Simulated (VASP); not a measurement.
# Sc2NbAl3V6N12 (P1) in VASP: further runs, part 2 of 2

VASP 6.6.1.

**3. Single point, PBE**

File INCAR:

```
SYSTEM = Sc2NbAl3V6N12
ALGO = Normal
EDIFF = 1E-7
ENCUT = 520
GGA = PE
ISIF = 2
ISMEAR = 0
ISYM = 0
LASPH = .TRUE.
LCHARG = .FALSE.
LREAL = Auto
LWAVE = .FALSE.
NBANDS = 109
NELM = 60
PREC = Accurate
SIGMA = 0.1
```

File KPOINTS:

```
k-points
0
G
  4 4 3
  0 0 0
```

File POSCAR:

```
Sc2NbAl3V6N12
1.0
   -4.2645273464     -4.2531519762      0.0050332442
    0.0284965700      4.2196011635      4.1780844501
   -4.1845861351      4.1782199205     -4.1652273456
N Al Sc V Nb
12 3 2 6 1
Direct
    0.1803788722      0.3239219255      0.8437784085
    0.6503804965      0.3312920381      0.8439868461
    0.5052740417      0.4964098805      0.4889277434
    0.0053292780      0.5011856079      0.4957968722
    0.3507049720      0.6662924765      0.1666889801
    0.8095132871      0.6665909481      0.1677744022
    0.1813122628      0.8537673830      0.8294491679
    0.6679160493      0.8251376339      0.8518558781
    0.5013934873      0.0100127061      0.4864656415
    0.0075587743      0.0049259906      0.4859136101
    0.3348384768      0.1715325631      0.1679592249
    0.8290749057      0.1612618251      0.1647169613
    0.3404362851      0.1739564653      0.6468626095
    0.4902974715      0.4892214561      0.9999949792
    0.6643233188      0.8404215918      0.3328682943
    0.8370245286      0.1673670470      0.6793753278
    0.3388780432      0.6670672211      0.6669446809
    0.4650118715      0.9838680916      0.0072498287
    0.0109560584      0.9758319192      0.0088926680
    0.7034344850      0.3573139956      0.3236120257
    0.1447342817      0.3491003875      0.3227046115
    0.0096815164      0.5268522824      0.0141580084
    0.1509501852      0.8096107733      0.3155500129
    0.8474282012      0.6689620449      0.6693820145
```

Potentials or basis: VASP PAW PBE potentials, release 64 (N, Al, Sc_sv, V_sv, Nb_sv).

The run is started by

```
> cat potpaw_PBE.64/N/POTCAR potpaw_PBE.64/Al/POTCAR potpaw_PBE.64/Sc_sv/POTCAR potpaw_PBE.64/V_sv/POTCAR potpaw_PBE.64/Nb_sv/POTCAR > POTCAR
> mpirun -np 1 vasp_std > vasp.out
```

OUTCAR:

```text
SYSTEM = Sc2NbAl3V6N12
   EDIFF = 1E-7
   ENCUT = 520
   GGA = PE
   ISIF = 2
   ISMEAR = 0
   ISYM = 0
   LASPH = .TRUE.
   LREAL = Auto
   NELM = 60
   PREC = Accurate

 ion  position               nearest neighbor table
   1  0.180  0.324  0.844-  14 1.97  19 2.14  13 2.15  16 2.15  17 2.17  22 2.30
   2  0.650  0.331  0.844-  14 2.00  18 2.13  24 2.15  13 2.15  16 2.18  22 2.24
   3  0.505  0.496  0.489-  13 2.01  15 2.09  20 2.13  17 2.17  24 2.21  21 2.24
   4  0.005  0.501  0.496-  21 1.96  20 2.01  23 2.05  24 2.11  17 2.13  16 2.16
   5  0.351  0.666  0.167-  21 2.00  18 2.01  15 2.03  14 2.04  23 2.09  22 2.10
   6  0.810  0.667  0.168-  20 1.96  19 1.98  15 2.04  14 2.06  23 2.08  22 2.09
[... 2784 lines left out ...]
  external PRESSURE =       4.1874543 kB  Pullay stress =       0.0000000 kB

 VOLUME and BASIS-vectors are now :
 -----------------------------------------------------------------------------
  energy-cutoff  :      520.00
  volume of cell :      223.34
      direct lattice vectors                 reciprocal lattice vectors
    -4.264527346 -4.253151976  0.005033244    -0.156855994 -0.077750035  0.079592455
     0.028496570  4.219601164  4.178084450    -0.079225150  0.079625760  0.159467503
    -4.184586135  4.178219921 -4.165227346    -0.079659245  0.079777594 -0.080027012

 POSITION                                       TOTAL-FORCE (eV/Angst)
 -----------------------------------------------------------------------------------
     -4.29086      4.12513     -2.16025        -0.046746     -0.013624     -0.026380
     -6.29586      2.15812     -2.12796         0.000845      0.045392      0.031189
     -4.18657      1.98849      0.04009        -0.025930     -0.026429      0.009064
     -2.08315      4.16369      0.02892         0.010431      0.063809      0.018485
     -2.17413      2.01635      2.09129        -0.020762     -0.029896      0.003766
     -4.13526      0.07076      2.09033         0.037301      0.030557      0.008994
[... 16 lines left out ...]
     -1.94111      4.09266      2.06904        -0.025576      0.021500      0.022544
     -6.39590      2.01534      0.01112         0.009186      0.008166      0.003651
 -----------------------------------------------------------------------------------
    total drift:                                0.011638      0.004099      0.006901

  FREE ENERGIE OF THE ION-ELECTRON SYSTEM (eV)
  ---------------------------------------------------
  free  energy   TOTEN  =      -215.6915203373 eV

  energy  without entropy=     -215.6433694039  energy(sigma->0) =     -215.66744487
```

OSZICAR:

```text
N       E                     dE             d eps       ncg     rms          rms(c)
DAV:   1     0.289512759404E+04    0.28951E+04   -0.92618E+04  5676   0.185E+03
DAV:   2     0.216457606513E+03   -0.26787E+04   -0.26215E+04  5668   0.631E+02
DAV:   3    -0.220485465804E+03   -0.43694E+03   -0.42108E+03  8434   0.233E+02
DAV:   4    -0.264550032924E+03   -0.44065E+02   -0.43128E+02  9096   0.868E+01
[... 16 lines left out ...]
DAV:  21    -0.215691527370E+03    0.14788E-04   -0.88301E-05  8296   0.480E-02    0.273E-02
DAV:  22    -0.215691523091E+03    0.42796E-05   -0.27758E-05  9312   0.213E-02    0.164E-02
DAV:  23    -0.215691520849E+03    0.22417E-05   -0.98236E-06  7576   0.139E-02    0.523E-03
DAV:  24    -0.215691520421E+03    0.42834E-06   -0.24442E-06  8112   0.635E-03    0.295E-03
DAV:  25    -0.215691520337E+03    0.83575E-07   -0.29406E-07  5192   0.272E-03
   1 F= -.21569152E+03 E0= -.21566744E+03  d E =-.481509E-01
```

Run time: 1.5 h. Hardware: 1 thread of Intel Xeon 8259CL, shared host; peak memory 0.61 GiB.

What came out:

- Free energy: -215.6915 eV
- Pressure: 0.4 GPa
- Largest force: 0.072 eV/Å
- Band gap on the k mesh: zero (bands 91 and 92 overlap by 0.23 eV)

Forces in eV/Å, atoms in the order of the input:
```
N   -0.047 -0.014 -0.026
N    0.001  0.045  0.031
N   -0.026 -0.026  0.009
N    0.010  0.064  0.018
N   -0.021 -0.030  0.004
N    0.037  0.031  0.009
N    0.052  0.002  0.024
N   -0.029 -0.038 -0.054
N    0.032 -0.002  0.025
N    0.006 -0.024 -0.024
N   -0.012  0.018  0.013
N    0.013 -0.023 -0.019
Al   0.009 -0.009 -0.002
Al  -0.005  0.001 -0.003
Al   0.001 -0.010  0.002
Sc   0.012  0.003 -0.010
Sc  -0.009  0.012  0.005
V   -0.040 -0.006  0.032
V    0.005  0.047  0.020
V    0.030 -0.014 -0.019
V   -0.006 -0.045 -0.029
V    0.003 -0.011 -0.032
V   -0.026  0.021  0.023
Nb   0.009  0.008  0.004
```

Levels at points of the mesh, in eV from the Fermi level:
| k point | band 88 | band 89 | band 90 | band 91 | band 92 | band 93 | band 94 | band 95 |
| --- | --- | --- | --- | --- | --- | --- | --- | --- |
| (0.00, 0.00, 0.00) | -0.78 | -0.68 | -0.52 | -0.04 | 0.21 | 0.32 | 0.47 | 0.55 |
| (0.50, 0.00, 0.00) | -0.72 | -0.48 | -0.30 | -0.21 | 0.03 | 0.31 | 0.47 | 0.67 |
| (0.00, 0.50, 0.00) | -0.98 | -0.58 | -0.35 | -0.13 | 0.13 | 0.14 | 0.71 | 0.72 |
| (0.50, 0.50, 0.00) | -0.73 | -0.37 | -0.25 | -0.14 | 0.06 | 0.26 | 0.44 | 0.61 |

Caveat: the run has no spin polarisation. With open d or f shells a metallic result of PBE can be an artefact of self-interaction; +U or a hybrid may open a gap.
